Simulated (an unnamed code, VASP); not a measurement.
# One calculation of Lu, two programs

```
Lu
1.0
     3.54500    0.00000    0.00000
    -1.77250    3.07006    0.00000
     0.00000    0.00000    5.56660
Lu
2
Direct
  0.33333 0.66667 0.25000
  0.66667 0.33333 0.75000
```

Change from the starting cell: equal xx and yy strain of +1 %.

Alike in both runs: task single point; functional PBEsol; k mesh 13 × 13 × 8; occupations fermi-dirac, width 0.03 eV; no spin polarisation.

|  | VASP | unnamed code |
| --- | --- | --- |
| version | VASP 6.6.1 | unnamed code |
| potentials or method | VASP PAW PBE potentials, release 64 (Lu), cutoff 520 eV | all-electron LAPW, scalar-relativistic |

```tsv
	VASP	unnamed code	unnamed code less VASP
pressure (GPa)	-3.8	-4.1	-0.33
traceless stress, the component that is largest in VASP (GPa)	-0.38	-0.38	+0.005
```

VASP's potentials were made for PBE, not for PBEsol. The unnamed code ran all-electron here, and VASP with PAW potentials.

Neither program's run includes spin-orbit coupling.

How long it took:

|  | VASP | unnamed code |
| --- | --- | --- |
| wall time | not given | 81 s |
| run on | 1 core | 1 thread |
| processor | Intel Xeon 6975P-C (Granite Rapids) | Arm Neoverse N1 |
| launch command | `mpirun -np 1 vasp_std > vasp.out` | `dft run input.yaml --threads 1 --pin off --max-ram 3072MiB --backend cpu --events-out ev --progress --plain --runs-dir out` |

Each run was timed once on a shared host, so it is rough. A run may also have computed things that aren't shown. The unnamed code was a development build.
